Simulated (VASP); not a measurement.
# SiO2 (P6_422) in VASP: a series of runs, part 2 of 2

VASP 6.6.1.

## Step 4: Single point, PBE

The input, INCAR:

```
SYSTEM = SiO2
ALGO = Normal ; EDIFF = 1E-6
ENCUT = 600 ; GGA = PE
GGA_COMPAT = .False. ; ISIF = 2
ISMEAR = 0 ; LASPH = .True.
LCHARG = .False. ; LREAL = Auto
LWAVE = .False. ; NBANDS = 120
NELM = 120 ; PREC = Accurate
SIGMA = 0.01
```

The input, KPOINTS:

```
Automatic mesh
0
Gamma
  2 2 2
  0.5 0.5 0.5
```

The input, POSCAR:

```
SiO2
1.0
    5.1053779193      0.0000000000     -5.5850468173
    5.1053779193      0.0000000000      5.5850468173
    0.0000000000     -8.8427739480      0.0000000000
Si O
12 24
Direct
    0.4583333333      0.7916666667      0.2500000000
    0.2083333333      0.5416666667      0.7500000000
    0.9583333333      0.2916666667      0.2500000000
    0.7083333333      0.0416666667      0.7500000000
    0.0416666667      0.7083333333      0.2500000000
    0.7916666667      0.4583333333      0.7500000000
    0.5416666667      0.2083333333      0.2500000000
    0.2916666667      0.9583333333      0.7500000000
    0.7500000000      0.7500000000      0.0000000000
    0.5000000000      0.5000000000      0.5000000000
    0.2500000000      0.2500000000      0.0000000000
    0.0000000000      0.0000000000      0.5000000000
    0.9273185564      0.7606518897      0.1040098513
    0.6773185564      0.5106518897      0.6040098513
    0.4273185564      0.2606518897      0.1040098513
    0.1773185564      0.0106518897      0.6040098513
    0.2500000000      0.7500000000      0.2080197026
    0.0000000000      0.5000000000      0.7080197026
    0.7500000000      0.2500000000      0.2080197026
    0.5000000000      0.0000000000      0.7080197026
    0.5106518897      0.6773185564      0.3959901487
    0.2606518897      0.4273185564      0.8959901487
    0.0106518897      0.1773185564      0.3959901487
    0.7606518897      0.9273185564      0.8959901487
    0.9893481103      0.8226814436      0.3959901487
    0.7393481103      0.5726814436      0.8959901487
    0.4893481103      0.3226814436      0.3959901487
    0.2393481103      0.0726814436      0.8959901487
    0.0000000000      0.5000000000      0.2919802974
    0.7500000000      0.2500000000      0.7919802974
    0.5000000000      0.0000000000      0.2919802974
    0.2500000000      0.7500000000      0.7919802974
    0.0726814436      0.2393481103      0.1040098513
    0.8226814436      0.9893481103      0.6040098513
    0.5726814436      0.7393481103      0.1040098513
    0.3226814436      0.4893481103      0.6040098513
```

Potentials or basis: VASP PAW PBE potentials, release 64 (Si, O).

Command:

```sh
cat potpaw_PBE.64/Si/POTCAR potpaw_PBE.64/O/POTCAR > POTCAR
mpirun -np 1 vasp_std > vasp.out
```

OUTCAR:

```text
SYSTEM = SiO2
   EDIFF = 1E-6
   ENCUT = 600
   GGA = PE
   ISIF = 2
   ISMEAR = 0
   LASPH = .True.
   LREAL = Auto
   NELM = 120
   PREC = Accurate

 ion  position               nearest neighbor table
   1  0.458  0.792  0.250-  17 1.62  31 1.62  21 1.62  35 1.62
   2  0.208  0.542  0.750-  18 1.62  32 1.62  22 1.62  36 1.62
   3  0.958  0.292  0.250-  19 1.62  29 1.62  23 1.62  33 1.62
   4  0.708  0.042  0.750-  20 1.62  30 1.62  24 1.62  34 1.62
   5  0.042  0.708  0.250-  17 1.62  29 1.62  25 1.62  13 1.62
   6  0.792  0.458  0.750-  18 1.62  30 1.62  26 1.62  14 1.62
   7  0.542  0.208  0.250-  19 1.62  31 1.62  27 1.62  15 1.62
   8  0.292  0.958  0.750-  20 1.62  32 1.62  28 1.62  16 1.62
   9  0.750  0.750  0.000-  13 1.62  24 1.62  26 1.62  35 1.62
  10  0.500  0.500  0.500-  14 1.62  21 1.62  27 1.62  36 1.62
  11  0.250  0.250  0.000-  15 1.62  22 1.62  28 1.62  33 1.62
  12  0.000  0.000  0.500-  16 1.62  23 1.62  25 1.62  34 1.62
  13  0.927  0.761  0.104-   5 1.62   9 1.62
  14  0.677  0.511  0.604-   6 1.62  10 1.62
  15  0.427  0.261  0.104-   7 1.62  11 1.62
  16  0.177  0.011  0.604-   8 1.62  12 1.62
  17  0.250  0.750  0.208-   1 1.62   5 1.62
[... 338 lines left out ...]
      1     -18.7997      2.00000
      2     -18.5676      2.00000
      3     -18.4974      2.00000
      4     -18.4974      2.00000
      5     -18.0684      2.00000
      6     -18.0684      2.00000
[... 100 lines left out ...]
    107       9.4911      0.00000
    108       9.5663      0.00000
 [bands above 108 left out]

------------------------ aborting loop because EDIFF is reached ----------------------------------------

  FORCE on cell =-STRESS in cart. coord.  units (eV):
  Direction    XX          YY          ZZ          XY          YZ          ZX
  --------------------------------------------------------------------------------------
  -------------------------------------------------------------------------------------
  Total       -0.6749625     -0.5643388     -0.4449458      0.0000000      0.0000000      0.0000000
  in kB       -2.1444554     -1.7929876     -1.4136585      0.0000000      0.0000000      0.0000000
  external PRESSURE =      -1.7837005 kB  Pullay stress =       0.0000000 kB

 VOLUME and BASIS-vectors are now :
 -----------------------------------------------------------------------------
  energy-cutoff  :      600.00
  volume of cell :      504.28
      direct lattice vectors                 reciprocal lattice vectors
     5.105377919  0.000000000 -5.585046817     0.097935943  0.000000000 -0.089524764
     5.105377919  0.000000000  5.585046817     0.097935943  0.000000000  0.089524764
     0.000000000 -8.842773948  0.000000000     0.000000000 -0.113086686  0.000000000

 POSITION                                       TOTAL-FORCE (eV/Angst)
 -----------------------------------------------------------------------------------
      6.38172     -2.21069      1.86168        -0.000000      0.000000     -0.000861
      3.82903     -6.63208      1.86168        -0.000000      0.000000     -0.000861
      6.38172     -2.21069     -3.72336        -0.000000      0.000000     -0.000861
      3.82903     -6.63208     -3.72336        -0.000000      0.000000     -0.000861
      3.82903     -2.21069      3.72336        -0.000000      0.000000      0.000861
      6.38172     -6.63208     -1.86168        -0.000000      0.000000      0.000861
[... 28 lines left out ...]
      6.69841     -0.91974      0.93084         0.013015     -0.008917      0.000157
      4.14572     -5.34112      0.93084         0.013015     -0.008917      0.000157
 -----------------------------------------------------------------------------------
    total drift:                                0.000000      0.000000     -0.000001

  FREE ENERGIE OF THE ION-ELECTRON SYSTEM (eV)
  ---------------------------------------------------
  free  energy   TOTEN  =      -284.6063256652 eV

  energy  without entropy=     -284.6063256652  energy(sigma->0) =     -284.60632567
```

stdout:

```text
POSCAR found type information on POSCAR SiO
 POSCAR found :  2 types and      36 ions
 scaLAPACK will be used
 LDA part: xc-table for (Slater+PW92), standard interpolation
 POSCAR, INCAR and KPOINTS ok, starting setup
 FFT: planning ... GRIDC
 FFT: planning ... GRID_SOFT
 FFT: planning ... GRID
 WAVECAR not read
 entering main loop
```

Run time: 5.5 min. Hardware: 1 thread of Oxide Virtual Turin-like, shared host; peak memory 0.52 GiB.

What came out:

| Item | Value |
| --- | --- |
| Free energy | -284.6063 eV |
| Pressure | -0.2 GPa |
| Largest force | 0.016 eV/Å |
| Band gap on the k mesh | 6.34 eV |

Forces in eV/Å, atoms in the order of the input:
```
Si   0.000  0.000 -0.001
Si   0.000  0.000 -0.001
Si   0.000  0.000 -0.001
Si   0.000  0.000 -0.001
Si   0.000  0.000  0.001
Si   0.000  0.000  0.001
Si   0.000  0.000  0.001
Si   0.000  0.000  0.001
Si   0.000  0.000  0.000
Si   0.000  0.000  0.000
Si   0.000  0.000  0.000
Si   0.000  0.000  0.000
O   -0.013 -0.009  0.000
O   -0.013 -0.009  0.000
O   -0.013 -0.009  0.000
O   -0.013 -0.009  0.000
O    0.000 -0.015  0.000
O    0.000 -0.015  0.000
O    0.000 -0.015  0.000
O    0.000 -0.015  0.000
O   -0.013  0.009  0.000
O   -0.013  0.009  0.000
O   -0.013  0.009  0.000
O   -0.013  0.009  0.000
O    0.013  0.009  0.000
O    0.013  0.009  0.000
O    0.013  0.009  0.000
O    0.013  0.009  0.000
O    0.000  0.015  0.000
O    0.000  0.015  0.000
O    0.000  0.015  0.000
O    0.000  0.015  0.000
O    0.013 -0.009  0.000
O    0.013 -0.009  0.000
O    0.013 -0.009  0.000
O    0.013 -0.009  0.000
```

Caveat: a shifted mesh leaves out Γ, where band edges can lie.

## Step 5: Summary

| level | cell | k mesh | smearing | gap on the mesh (eV) | pressure (GPa) | largest force (eV/Å) |
| --- | --- | --- | --- | --- | --- | --- |
| revPBE | a = 5.105, b = 5.105, c = 5.585 Å, angles 90.0, 90.0, 120.0°, 9 atoms, atomic positions A | 6 × 6 × 4 | gaussian 0.02 eV | 5.77 | 1.8 | 0.04 |
| PBE | a = 5.105, b = 5.105, c = 5.585 Å, angles 90.0, 90.0, 120.0°, 9 atoms, atomic positions A | 6 × 6 × 4 | gaussian 0.01 eV | 5.55 | -0.2 | 0.02 |
| PBE | a = 7.567, b = 7.567, c = 8.843 Å, angles 90.0, 90.0, 95.1°, 36 atoms, atomic positions B | 2 × 2 × 2, shifted | gaussian 0.01 eV | 6.34 | -0.2 | 0.02 |

Alike in all rows: task single point; potentials or basis VASP PAW PBE potentials, release 64 (Si, O); no spin polarisation; cutoff (eV) 600.

Caveats: the PAW data sets were made with another functional, which shifts forces and pressure a little (at least some runs); a shifted mesh leaves out Γ, where band edges can lie (at least some runs).

Absolute energies hang on the potentials; compare differences alone.
